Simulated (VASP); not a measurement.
A run of VASP 6.6.1:

File INCAR:

```
PREC = Accurate ; ENCUT = 520
EDIFF = 1E-8 ; ISMEAR = -1
SIGMA = 0.08 ; LREAL = F
LASPH = T ; NELM = 120
ALGO = Normal ; ISIF = 2
LWAVE = F ; LCHARG = F
GGA = CA ; LEFG = T
NBANDS = 13 ; GGA_COMPAT = F
```

The input KPOINTS:

```
Automatic mesh
0
Gamma
  12 12 12
```

The input POSCAR:

```
BePd
1.0
    2.8681708695      0.0000000000      0.0000000000
    0.0000000000      2.8681708695      0.0000000000
    0.0000000000      0.0000000000      2.8681708695
Be Pd
1 1
Direct
    0.0000000000      0.0000000000      0.0000000000
    0.5000000000      0.5000000000      0.5000000000
```

Potentials or basis: VASP PAW LDA potentials, release 64 (Be, Pd).

Command:

```bash
$ cat potpaw_LDA.64/Be/POTCAR potpaw_LDA.64/Pd/POTCAR > POTCAR
$ mpirun -np 1 vasp_std > vasp.out
```

Hardware: 1 thread of Intel Xeon 8481C (shared host).

Problem. Estimate the wall time of this run.

Solution. Wall time 25 s on 1 thread of Intel Xeon 8481C (shared host), peak memory 0.14 GiB. Counts: scf iterations 13, k points 84.
